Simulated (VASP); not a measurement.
# As (P6/mmm) in VASP: further runs

The runs below take As through relaxation of cell and atoms, single point, with PBE.

Program: VASP 6.6.1. These are calculated values, not measurements. Logs are shortened: lines on timing, memory, paths and dates and some standing lists are left out, and cuts for length are marked.

### Step 1. The cell of the first run

The structure is hexagonal, space group P6/mmm (No. 191). The conventional cell has a = 4.999 Å, b = 4.999 Å, c = 4.671 Å, α = 90.00°, β = 90.00°, γ = 120.00°. Within 3.8 Å of As (site symmetry -6m2) lie 12 As at 2.89 to 3.71 Å. Within 3.1 Å of As (site symmetry 6/mmm) lie 2 As at 2.34 Å. Within 3.1 Å of As (site symmetry 6/mmm) lie 8 As at 2.34 to 2.89 Å.

The cell was generated, and may not be a known phase.

### Step 2. Relaxation of cell and atoms, PBE

Contents of INCAR:

```
SYSTEM = As
  PREC = Accurate
  ENCUT = 500
  EDIFF = 1E-7
  ISMEAR = 0
  SIGMA = 0.1
  LREAL = .FALSE.
  LASPH = .TRUE.
  NELM = 120
  ALGO = Normal
  ISIF = 3
  LWAVE = .FALSE.
  LCHARG = .FALSE.
  GGA = PE
  IBRION = 2
  NSW = 90
  EDIFFG = -0.04
  GGA_COMPAT = .FALSE.
  NELMIN = 4
```

Contents of KPOINTS:

```
regular mesh
0
G
  6 6 4
  0 0 0
```

Contents of POSCAR:

```
As
1.0
    4.9987059503      0.0000000000      0.0000000000
   -2.4993529751      4.3290063390      0.0000000000
    0.0000000000      0.0000000000      4.6708224430
As
4
Direct
    0.3333333333      0.6666666667      0.0000000000
    0.6666666667      0.3333333333      0.0000000000
    0.0000000000      0.0000000000      0.5000000000
    0.0000000000      0.0000000000      0.0000000000
```

Potentials or basis: VASP PAW PBE potentials, release 64 (As).

The run is started by

```console
> cat potpaw_PBE.64/As/POTCAR > POTCAR
> mpirun -np 1 vasp_std > vasp.out
```

OUTCAR:

```text
SYSTEM = As
   PREC = Accurate
   ENCUT = 500
   EDIFF = 1E-7
   ISMEAR = 0
   LREAL = .FALSE.
   LASPH = .TRUE.
   NELM = 120
   ISIF = 3
   GGA = PE
   IBRION = 2
   NSW = 90
   EDIFFG = -0.04
   NELMIN = 4

 ion  position               nearest neighbor table
   1  0.333  0.667  0.000-   4 2.89   2 2.89   2 2.89   4 2.89   4 2.89   2 2.89
   2  0.667  0.333  0.000-   4 2.89   1 2.89   1 2.89   4 2.89   4 2.89   1 2.89
   3  0.000  0.000  0.500-   4 2.34   4 2.34
   4  0.000  0.000  0.000-   3 2.34   3 2.34   1 2.89   2 2.89   1 2.89   2 2.89   2 2.89   1 2.89

  LATTYP: Found a hexagonal cell.
 ALAT       =     4.9987059503
 C/A-ratio  =     0.9344063222

  Lattice vectors:

 A1 = (   4.9987059503,   0.0000000000,   0.0000000000)
 A2 = (  -2.4993529751,   4.3290063390,   0.0000000000)
 A3 = (   0.0000000000,   0.0000000000,   4.6708224430)

Analysis of symmetry for initial positions (statically):
=====================================================================
 Subroutine PRICEL returns:
 Original cell was already a primitive cell.

 Routine SETGRP: Setting up the symmetry group for a
 hexagonal supercell.

 Subroutine GETGRP returns: Found 24 space group operations
 (whereof 24 operations were pure point group operations)
 out of a pool of 24 trial point group operations.

The static configuration has the point symmetry D_6h.

Analysis of symmetry for dynamics (positions and initial velocities):
=====================================================================
 Subroutine PRICEL returns:
 Original cell was already a primitive cell.

 Routine SETGRP: Setting up the symmetry group for a
 hexagonal supercell.

 Subroutine GETGRP returns: Found 24 space group operations
 (whereof 24 operations were pure point group operations)
 out of a pool of 24 trial point group operations.

The dynamic configuration has the point symmetry D_6h.

 Subroutine INISYM returns: Found 24 space group operations
 (whereof 24 operations are pure point group operations),
 and found     1 'primitive' translations

----------------------------------------------------------------------------------------

                                     Primitive cell

  volume of cell :     101.0739

  direct lattice vectors                    reciprocal lattice vectors
     4.998705950  0.000000000  0.000000000     0.200051775  0.115499946  0.000000000
    -2.499352975  4.329006339  0.000000000     0.000000000  0.230999893  0.000000000
     0.000000000  0.000000000  4.670822443     0.000000000  0.000000000  0.214095058

  length of vectors
     4.998705950  4.998705950  4.670822443     0.230999893  0.230999893  0.214095058

  position of ions in fractional coordinates (direct lattice)
     0.333333333  0.666666667  0.000000000
     0.666666667  0.333333333  0.000000000
     0.000000000  0.000000000  0.500000000
     0.000000000  0.000000000  0.000000000

  ion indices of the primitive-cell ions
   primitive index   ion index
                 1           1
                 2           2
                 3           3
                 4           4

----------------------------------------------------------------------------------------

 KPOINTS: regular mesh

Automatic generation of k-mesh.
 Grid dimensions read from file:
 generate k-points for:    6    6    4

 Generating k-lattice:

  Cartesian coordinates                     Fractional coordinates (reciprocal lattice)
     0.033341963  0.019249991  0.000000000     0.166666667  0.000000000  0.000000000
     0.000000000  0.038499982  0.000000000     0.000000000  0.166666667  0.000000000
     0.000000000  0.000000000  0.053523764     0.000000000  0.000000000  0.250000000

  Length of vectors
     0.038499982  0.038499982  0.053523764

  Shift w.r.t. Gamma in fractional coordinates (k-lattice)
     0.000000000  0.000000000  0.000000000

 Subroutine IBZKPT returns following result:
 ===========================================

 Found     21 irreducible k-points:

 Following reciprocal coordinates:
            Coordinates               Weight
  0.000000  0.000000  0.000000      1.000000
  0.166667 -0.000000  0.000000      6.000000
  0.333333  0.000000  0.000000      6.000000
  0.500000 -0.000000  0.000000      3.000000
  0.166667  0.166667  0.000000      6.000000
  0.333333  0.166667  0.000000     12.000000
[... 13 lines left out ...]
  0.333333  0.166667  0.500000     12.000000
  0.333333  0.333333  0.500000      2.000000
   k-points           NKPTS =     21   k-points in BZ     NKDIM =     21   number of bands    NBANDS=     14
   number of dos      NEDOS =    301   number of ions     NIONS =      4
   total plane-waves  NPLWV =  46656
   dimension x,y,z NGX =    36 NGY =   36 NGZ =   36
   dimension x,y,z NGXF=    72 NGYF=   72 NGZF=   72
   ions per type =               4
   NGX,Y,Z   is equivalent  to a cutoff of  11.97, 11.97, 12.81 a.u.
   NGXF,Y,Z  is equivalent  to a cutoff of  23.95, 23.95, 25.63 a.u.
 SYSTEM =  As
   PREC   = accura    normal or accurate (medium, high low for compatibility)
   ISTART =      0    job   : 0-new  1-cont  2-samecut
   ICHARG =      2    charge: 1-file 2-atom 10-const
   ISPIN  =      1    spin polarized calculation?
   LNONCOLLINEAR =      F non collinear calculations
   LSORBIT =      F    spin-orbit coupling
   LASPH  =      T    aspherical Exc in radial PAW
   ENCUT  =  500.0 eV  36.75 Ry    6.06 a.u.   9.11  9.11  8.52*2*pi/ulx,y,z
   NELM   =    120;   NELMIN=  4; NELMDL= -5     # of ELM steps
   EDIFF  = 0.1E-06   stopping-criterion for ELM
   LREAL  =      F    real-space projection
   EDIFFG = -.4E-01   stopping-criterion for IOM
   NSW    =     90    number of steps for IOM
   IBRION =      2    ionic relax: 0-MD 1-quasi-New 2-CG
   NFREE  =      1    steps in history (QN), initial steepest desc. (CG)
   ISIF   =      3    stress and relaxation
   ISYM   =      2    0-nonsym 1-usesym 2-fastsym
   POTIM  = 0.5000    time-step for ionic-motion
   TEBEG  =    0.0;   TEEND  =   0.0 temperature during run
   PSTRESS=    0.0 pullay stress
   NELECT =      20.0000    total number of electrons
   NUPDOWN=      -1.0000    fix difference up-down
   EMIN   =  10.00;   EMAX   =-10.00  energy-range for DOS
   EFERMI =   0.00;   METHOD = LEGACY
   ISMEAR =     0;   SIGMA  =   0.10  broadening in eV -4-tet -1-fermi 0-gaus
   EFERMI_NEDOS =   21; number of points for ismear=-14 and -15
   IALGO  =     38    algorithm
   IMIX   =      4    mixing-type and parameters
     AMIX     =   0.40;   BMIX     =  1.00
     AMIX_MAG =   1.60;   BMIX_MAG =  1.00
  volume/ion in A,a.u.               =      25.27       170.52
  Fermi-wavevector in a.u.,A,eV,Ry     =   0.953978  1.802757 12.382313  0.910074
  Thomas-Fermi vector in A             =   2.082683
   LORBIT       =      0    0 simple, 1 ext, 2 COOP (PROOUT), +10 PAW based schemes
   GGA     = PE    functional components
   LHFCALC =     F    Hartree Fock is set to
   AEXX    =    0.0000 exact exchange contribution
   IVDW    =     0    specifies the selected vdW correction
   LEPSILON=     F    determine dielectric tensor
   LRPA    =     F    only Hartree local field effects (RPA)
 conjugate gradient relaxation of ions
 non-spin polarized calculation
 Gauss-broadening in eV      SIGMA  =   0.10
  energy-cutoff  :      500.00
  volume of cell :      101.07
 maximum number of plane-waves:      2586
   NGX = 19   NGY = 19   NGZ = 17

--------------------------------------- Ionic step        1  -------------------------------------------

 number of electron      20.0000001 magnetization

 Free energy of the ion-electron system (eV)
  ---------------------------------------------------
  ext. energy  EPLUGINS =         0.00000000
  ---------------------------------------------------
  free energy    TOTEN  =       -15.20070683 eV

  energy without entropy =      -15.18464895  energy(sigma->0) =      -15.19267789

------------------------ aborting loop because EDIFF is reached ----------------------------------------

  FORCE on cell =-STRESS in cart. coord.  units (eV):
  Direction    XX          YY          ZZ          XY          YZ          ZX
  --------------------------------------------------------------------------------------
  -------------------------------------------------------------------------------------
  Total       -0.3301511     -0.3301511      5.0413177     -0.0000000     -0.0000000      0.0000000
  in kB       -5.2334033     -5.2334033     79.9126395     -0.0000000     -0.0000000      0.0000000
  external PRESSURE =      23.1486110 kB  Pullay stress =       0.0000000 kB

 VOLUME and BASIS-vectors are now :
 -----------------------------------------------------------------------------
  energy-cutoff  :      500.00
  volume of cell :      101.07
      direct lattice vectors                 reciprocal lattice vectors
     4.998705950  0.000000000  0.000000000     0.200051775  0.115499946  0.000000000
    -2.499352975  4.329006339  0.000000000     0.000000000  0.230999893  0.000000000
     0.000000000  0.000000000  4.670822443     0.000000000  0.000000000  0.214095058
[... 115 lines left out ...]
 POSITION                                       TOTAL-FORCE (eV/Angst)
 -----------------------------------------------------------------------------------
     -0.00000      2.87833      0.00000        -0.000000      0.000000      0.000000
      2.49270      1.43916      0.00000         0.000000     -0.000000     -0.000000
     -0.00000     -0.00000      2.43028         0.000000      0.000000     -0.000000
      0.00000     -0.00000      0.00000         0.000000      0.000000     -0.000000
 -----------------------------------------------------------------------------------
    total drift:                               -0.000000      0.000000      0.000000

  FREE ENERGIE OF THE ION-ELECTRON SYSTEM (eV)
  ---------------------------------------------------
  free  energy   TOTEN  =       -15.2940462418 eV

  energy  without entropy=      -15.2755002904  energy(sigma->0) =      -15.28477327

--------------------------------------- Ionic step        5  -------------------------------------------

 number of electron      20.0000009 magnetization

 Free energy of the ion-electron system (eV)
  ---------------------------------------------------
  ext. energy  EPLUGINS =         0.00000000
  ---------------------------------------------------
  free energy    TOTEN  =       -15.29480724 eV

  energy without entropy =      -15.27596767  energy(sigma->0) =      -15.28538745

 E-fermi :   3.2674     XC(G=0):  -9.0751

 val. band max:        3.2610861079   @ k =   0.0000   0.0000   0.2500
 cond. band min:       3.2757472224   @ k =   0.3333   0.3333   0.0000
 fundamental gap:      0.0146611144
 Fermi energy:         3.2673694304

 k-point     1 :       0.0000    0.0000    0.0000
  band No.  band energies     occupation
      1     -10.9772      2.00000
      2      -7.2002      2.00000
      3      -4.8405      2.00000
      4      -3.7616      2.00000
      5      -2.6676      2.00000
      6      -0.9048      2.00000
      7      -0.9048      2.00000
      8      -0.0540      2.00000
      9      -0.0540      2.00000
     10       2.4414      2.00000
     11       4.1347      0.00000
     12       4.1347      0.00000
     13       4.7634      0.00000
     14       7.7468      0.00000

 k-point     2 :       0.1667   -0.0000    0.0000
  band No.  band energies     occupation
      1     -10.8097      2.00000
      2      -7.3690      2.00000
      3      -5.3253      2.00000
      4      -3.9972      2.00000
      5      -2.5855      2.00000
      6      -1.6233      2.00000
      7      -0.8221      2.00000
      8       1.0258      2.00000
      9       1.5051      2.00000
     10       2.3034      2.00000
[... 347 lines left out ...]
 POSITION                                       TOTAL-FORCE (eV/Angst)
 -----------------------------------------------------------------------------------
     -0.00000      2.86963      0.00000         0.000000      0.000000     -0.000000
      2.48517      1.43481      4.86024        -0.000000     -0.000000      0.000000
     -0.00000     -0.00000      2.43012         0.000000      0.000000      0.000000
     -0.00000     -0.00000      4.86024         0.000000      0.000000      0.000000
 -----------------------------------------------------------------------------------
    total drift:                               -0.000000     -0.000000      0.000000

  FREE ENERGIE OF THE ION-ELECTRON SYSTEM (eV)
  ---------------------------------------------------
  free  energy   TOTEN  =       -15.2948072376 eV

  energy  without entropy=      -15.2759676655  energy(sigma->0) =      -15.28538745

 reached required accuracy - stopping structural energy minimisation
```

Run time: 1.9 min. Hardware: 1 thread of AMD EPYC (Zen 3), shared host; peak memory 0.18 GiB.

Results:

- Free energy: -15.2948 eV
- Relaxed volume: 26.00 Å³/atom
- Relaxed cell: a = 4.970 Å, b = 4.970 Å, c = 4.860 Å, α = 90.00°, β = 90.00°, γ = 120.00°
- Space group after relaxing (to 0.1 Å): P6/mmm (No. 191)
- Energy gained by relaxing: 23.5 meV/atom
- Ionic steps: 5
- Pressure after relaxing: 0.0 GPa
- Band gap on the k mesh: zero (bands 10 and 11 overlap by 1.85 eV)

The path:
```tsv
step	energy change (eV)	largest force (eV/Å)	pressure (GPa)	volume (Å³)
1	0.0000	0.0000	2.31	101.07
2	-0.0740	0.0000	-1.25	106.37
3	-0.0934	0.0000	-0.28	104.55
4	-0.0933	0.0000	-0.32	104.62
5	-0.0941	0.0000	-0.01	103.98
```

Final structure:
```cif
data_structure
_symmetry_space_group_name_H-M 'P 1'
_symmetry_Int_Tables_number 1
_cell_length_a 4.9703
_cell_length_b 4.9703
_cell_length_c 4.8602
_cell_angle_alpha 90.000
_cell_angle_beta 90.000
_cell_angle_gamma 120.000
_cell_volume 103.98
loop_
_atom_site_label
_atom_site_type_symbol
_atom_site_fract_x
_atom_site_fract_y
_atom_site_fract_z
_atom_site_occupancy
As1 As 0.33333 0.66667 0.00000 1
As2 As 0.66667 0.33333 0.00000 1
As3 As 0.00000 0.00000 0.50000 1
As4 As 0.00000 0.00000 0.00000 1
```

### Step 3. Single point, PBE

Contents of INCAR:

```
SYSTEM = As
ALGO     = Normal         ! electronic algorithm
EDIFF    = 1E-6           ! SCF threshold, eV
ENCUT    = 500            ! plane-wave cutoff, eV
GGA      = PE             ! functional
GGA_COMPAT= .False.      
ISIF     = 2              ! what is computed and relaxed
ISMEAR   = 0              ! smearing method
LASPH    = .True.         ! aspherical terms in the spheres
LCHARG   = .False.        ! write CHGCAR
LREAL    = .False.        ! projectors in reciprocal space
LWAVE    = .False.        ! write WAVECAR
NBANDS   = 18             ! bands
NELM     = 120            ! most SCF steps
PREC     = Accurate       ! precision mode
SIGMA    = 0.1            ! smearing width, eV
```

Contents of KPOINTS:

```
k-points
0
Gamma
  6 6 2
  0 0 0
```

POSCAR is that of step 2.

Potentials or basis: VASP PAW PBE potentials, release 64 (As).

The run is started by

```console
> cat potpaw_PBE.64/As/POTCAR > POTCAR
> mpirun -np 1 vasp_std > vasp.out
```

Run time: 25 s. Hardware: 1 thread of Intel Xeon 8481C, shared host; peak memory 0.19 GiB.

It converged, with:

- Free energy: -14.7955 eV
- Pressure: 0.2 GPa
- Band gap on the k mesh: zero (bands 10 and 11 overlap by 2.14 eV)

Levels at points of the mesh, in eV from the Fermi level:
| k point | band 8 | band 9 | band 10 | band 11 | band 12 | band 13 |
| --- | --- | --- | --- | --- | --- | --- |
| (0.00, 0.00, 0.00) | -3.37 | -3.37 | -0.97 | 0.78 | 0.78 | 1.49 |
| (0.50, 0.00, 0.00) | -1.29 | -0.48 | -0.37 | 0.17 | 0.47 | 1.94 |
| (0.00, 0.00, 0.50) | -3.25 | -2.31 | -1.31 | -1.31 | 0.77 | 1.40 |
| (0.50, 0.00, 0.50) | -0.91 | -0.90 | -0.82 | 1.33 | 1.51 | 1.55 |

Caveat: the k points lie up to 0.67 Å⁻¹ apart, too coarse for converged energies and pressures of a metal.

### Step 4. Relaxation of cell and atoms, PBE

This run uses another cell than the first one, of 21.21 Å³/atom.

Contents of INCAR:

```
  PREC = Accurate
  ENCUT = 500
  EDIFF = 1E-7
  ISMEAR = 0
  SIGMA = 0.1
  LREAL = False
  LASPH = True
  NELM = 120
  ALGO = Normal
  ISIF = 3
  LWAVE = False
  LCHARG = False
  GGA = PE
  IBRION = 2
  NSW = 90
  EDIFFG = -0.04
  GGA_COMPAT = False
  NELMIN = 4
```

Contents of KPOINTS:

```
Automatic mesh
0
Gamma
  6 6 2
```

Contents of POSCAR:

```
As
1.0
    3.5543592800      0.0000000000      0.0000000000
   -1.7771796400      3.0781654300      0.0000000000
    0.0000000000      0.0000000000      7.7556014400
As
4
Direct
    0.3333333300      0.6666666700      0.0000000000
    0.6666666700      0.3333333300      0.0000000000
    0.0000000000      0.0000000000      0.5000000000
    0.0000000000      0.0000000000      0.0000000000
```

The run is started by

```console
> cat potpaw_PBE.64/As/POTCAR > POTCAR
> mpirun -np 1 vasp_std > vasp.out
```

It took 12 min on 1 thread of Intel Xeon (Emerald Rapids), shared host; peak memory 0.21 GiB.

The run converged. Its results:

```yaml
Free_energy: -14.7895 eV
Relaxed_volume: 25.36 Å³/atom
Relaxed_cell: a = 5.001 Å, b = 5.001 Å, c = 4.683 Å, α = 90.00°, β = 90.00°, γ = 120.00°
Space_group_after_relaxing_to_0.1_Å: P6/mmm (No. 191)
Energy_gained_by_relaxing: 4999.1 meV/atom
Ionic_steps: 24
Pressure_after_relaxing: 0.0 GPa
Band_gap_on_the_k_mesh: zero (bands 10 and 11 overlap by 2.13 eV)
```

Stress tensor (GPa, compression positive):
```
 0.03  0.00  0.00
 0.00  0.03  0.00
 0.00  0.00 -0.11
```

The path:
```csv
step,energy change (eV),largest force (eV/Å),pressure (GPa),volume (Å³)
1,0.0000,0.0000,111.85,84.85
2,-10.1997,0.0000,-3.82,357.79
3,-11.1973,0.0000,-4.39,324.07
4,-12.2694,0.0000,-5.01,293.22
5,-17.5041,0.0000,-5.34,174.12
6,-17.4923,0.0000,8.64,125.67
7,-18.0612,0.0000,-3.81,156.21
8,-18.2060,0.0000,0.36,139.57
9,-18.2357,0.0000,-1.90,145.78
10,-18.2404,0.0000,-1.36,144.13
11,-18.2379,0.0000,-0.90,142.80
12,-18.3682,0.0000,-1.00,137.83
13,-18.9236,0.0000,-1.12,122.88
14,-19.5651,0.0000,6.14,92.91
15,-19.6396,0.0000,6.07,92.51
16,-19.7455,0.0000,6.35,91.81
17,-19.6642,0.0000,9.70,90.05
18,-19.7778,0.0000,7.30,91.18
19,-19.8856,0.0000,4.90,93.92
20,-19.9932,0.0000,0.56,100.26
21,-19.9955,0.0000,-0.01,101.29
22,-19.9955,0.0000,-0.12,101.49
23,-19.9958,0.0000,-0.09,101.48
24,-19.9963,0.0000,-0.02,101.44
```

Final structure:
```
As
1.0
     5.00122    0.00000    0.00000
    -2.50061    4.33118    0.00000
     0.00000    0.00000    4.68301
As
4
Cartesian
  0.0000 2.8875 0.0000
  2.5006 1.4437 0.0000
  0.0000 0.0000 2.3415
  0.0000 0.0000 0.0000
```

Levels at points of the mesh, in eV from the Fermi level:
```tsv
k point	band 6	band 7	band 8	band 9	band 10	band 11	band 12	band 13	band 14
(0.00, 0.00, 0.00)	-4.65	-4.65	-3.36	-3.36	-0.97	0.77	0.77	1.48	6.11
(0.50, 0.00, 0.00)	-5.99	-2.30	-1.29	-0.48	-0.37	0.17	0.46	2.21	2.87
(0.00, 0.00, 0.50)	-3.97	-3.24	-3.24	-2.30	-1.29	-1.29	0.78	1.36	1.49
(0.50, 0.00, 0.50)	-3.66	-1.58	-0.90	-0.90	-0.82	1.33	1.46	1.55	1.98
```

Caveat: the k points lie up to 0.67 Å⁻¹ apart in the final cell, too coarse for converged energies and pressures of a metal; the volume moved by over 15 % at a fixed basis, so the end points are rough.

### Step 5. The runs side by side

| task | cell | k mesh | gap on the mesh (eV) | pressure (GPa) | relaxed volume (Å³/atom) |
| --- | --- | --- | --- | --- | --- |
| relaxation of cell and atoms | relaxed from a = 4.999, b = 4.999, c = 4.671 Å, angles 90.0, 90.0, 120.0°, 4 atoms | 6 × 6 × 4 | none | 0.0 | 26.00 |
| single point | a = 4.999, b = 4.999, c = 4.671 Å, angles 90.0, 90.0, 120.0°, 4 atoms | 6 × 6 × 2 | none | 0.2 | - |
| relaxation of cell and atoms | relaxed from a = 3.554, b = 3.554, c = 7.756 Å, angles 90.0, 90.0, 120.0°, 4 atoms | 6 × 6 × 2 | none | 0.0 | 25.36 |

Alike in all rows: level PBE; potentials or basis VASP PAW PBE potentials, release 64 (As); no spin polarisation; cutoff (eV) 500; smearing gaussian 0.1 eV.

Caveats: some runs use coarse meshes; the volume moved by over 15 % at a fixed basis, so the end points are rough (at least some runs).

Total energies depend on the potentials used, so only differences within one code and one set of settings carry meaning.

The gap in the log of VASP goes by the Fermi energy; the results here count the filled bands.